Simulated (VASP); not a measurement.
Write the native input for VASP 6.6.1 that does the following.

```yaml
Task: relaxation of cell and atoms
Functional: PBEsol
Potentials_or_basis: VASP PAW PBE potentials, release 64 (B)
Cutoff: 600 eV
k_mesh: 6 × 6 × 4
Occupations: gaussian, width 0.02 eV
Spin: no spin polarisation
Dipole_correction: no
Further_INCAR_settings: LREAL = Auto; ALGO = Normal; EDIFF = 1e-06; IBRION = 2; EDIFFG = -0.005; NSW = 70; ISIF = 3
```

The structure of B lies in POSCAR:

```
B
1.0
    5.0405978582      0.0000000000      0.0000000000
    0.0000000000      5.6081683693      0.0000000000
    0.0000000000      0.0000000000      6.9236257140
B
28
Direct
    0.6528536502      0.9073764407      0.2909945179
    0.3471463498      0.0926235593      0.2909945179
    0.1528536502      0.5926235593      0.2090054821
    0.8471463498      0.4073764407      0.2090054821
    0.3471463498      0.0926235593      0.7090054821
    0.6528536502      0.9073764407      0.7090054821
    0.8471463498      0.4073764407      0.7909945179
    0.1528536502      0.5926235593      0.7909945179
    0.1479223526      0.7712170183      0.0000000000
    0.8520776474      0.2287829817      0.0000000000
    0.6479223526      0.7287829817      0.5000000000
    0.3520776474      0.2712170183      0.5000000000
    0.8356372350      0.9919419226      0.5000000000
    0.1643627650      0.0080580774      0.5000000000
    0.3356372350      0.5080580774      0.0000000000
    0.6643627650      0.4919419226      0.0000000000
    0.3393965561      0.7810920048      0.3743360464
    0.6606034439      0.2189079952      0.3743360464
    0.8393965561      0.7189079952      0.1256639536
    0.1606034439      0.2810920048      0.1256639536
    0.6606034439      0.2189079952      0.6256639536
    0.3393965561      0.7810920048      0.6256639536
    0.1606034439      0.2810920048      0.8743360464
    0.8393965561      0.7189079952      0.8743360464
    0.1701487794      0.5206504840      0.5000000000
    0.8298512206      0.4793495160      0.5000000000
    0.6701487794      0.9793495160      0.0000000000
    0.3298512206      0.0206504840      0.0000000000
```

One way to write it, as run:

INCAR

```
PREC = Accurate ; ENCUT = 600
EDIFF = 1E-6 ; ISMEAR = 0
SIGMA = 0.02 ; LREAL = Auto
LASPH = True ; NELM = 60
ALGO = Normal ; ISIF = 3
LWAVE = False ; LCHARG = False
GGA = PS ; IBRION = 2
NSW = 70 ; EDIFFG = -0.005
KPAR = 4
```

KPOINTS

```
Automatic mesh
0
Gamma
  6 6 4
```

Potentials or basis: VASP PAW PBE potentials, release 64 (B).

Run with:

```console
$ cat potpaw_PBE.64/B/POTCAR > POTCAR
$ mpirun -np 4 vasp_std > vasp.out
```

It gave:

The relaxed volume is 6.90 Å³/atom. The relaxed cell is a = 5.025 Å, b = 5.590 Å, c = 6.880 Å, α = 90.00°, β = 90.00°, γ = 90.00°, the space group after relaxing (to 0.1 Å) is Pnnm (No. 58) and the energy gained by relaxing is 0.9 meV/atom. The ionic steps are 10. The pressure after relaxing is 0.0 GPa and the largest force after relaxing is 0.004 eV/Å. The band gap on the k mesh is 1.49 eV (least direct gap 1.63 eV).

Caveat: the PAW data sets were made with another functional, which shifts forces and pressure a little.

It took 35 min on 4 MPI ranks on Oxide Virtual Turin-like Processor, on a shared host, peak memory 0.58 GiB a rank.
